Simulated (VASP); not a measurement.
Here is a VASP 6.6.1 calculation.

The input INCAR:

```
SYSTEM = W6Cl
PREC = Accurate
ENCUT = 520
EDIFF = 1E-7
ISMEAR = -1
SIGMA = 0.05
LREAL = .FALSE.
LASPH = .TRUE.
NELM = 60
ALGO = Fast
ISIF = 2
LWAVE = .FALSE.
LCHARG = .TRUE.
LDIPOL = .TRUE.
IDIPOL = 3
DIPOL = 0.5 0.5 0.476
GGA = CA
LELF = .TRUE.
LVHAR = .TRUE.
LVACPOTAV = .TRUE.
NBANDS = 104
```

Contents of KPOINTS:

```
regular mesh
0
G
  5 5 1
  0 0 0
```

Contents of POSCAR:

```
W6Cl
1.0
    5.5332095099      0.0000000000      0.0000000000
   -1.8444031700      5.2167599549      0.0000000000
    0.0000000000      0.0000000000     22.5178466464
W Cl
12 2
Direct
    0.2500000000      0.2500000000      0.3552737580
    0.2500000000      0.7500000000      0.3552737580
    0.7500000000      0.2500000000      0.3552737580
    0.7500000000      0.7500000000      0.3552737580
    0.5024124519      0.5001541718      0.4484901653
    0.4991486052      0.0008523250      0.4470531637
    0.0030343587      0.4969552835      0.4492687522
   -0.0001814544     -0.0024335031      0.4484945399
    0.7360985387      0.7639186894      0.5420162694
    0.7557584657      0.2441311523      0.5421047256
    0.2560782101      0.7442986441      0.5421007269
    0.2637859485      0.2359635952      0.5495569180
    0.9166488972      0.5833360943      0.6204093110
    1.2655922511      0.2344079916      0.6508734006
```

Potentials or basis: VASP PAW LDA potentials, release 64 (W_sv, Cl).

The run is started by

```bash
$ cat potpaw_LDA.64/W_sv/POTCAR potpaw_LDA.64/Cl/POTCAR > POTCAR
$ mpirun -np 1 vasp_std > vasp.out
```

(1) Estimate the largest force.

(2) Estimate the band gap on the k mesh.

Answers

(1) 0.278 eV/Å.

(2) zero (bands 91 and 92 overlap by 1.30 eV).

Caveat: spin-orbit coupling is left out, which moves the levels of the heavy elements.

Cost: the LDA single point behind this (14 atoms in its input) needed 46 min on one MPI rank of virtual AMD Turin. The host was shared, so the time is rough.
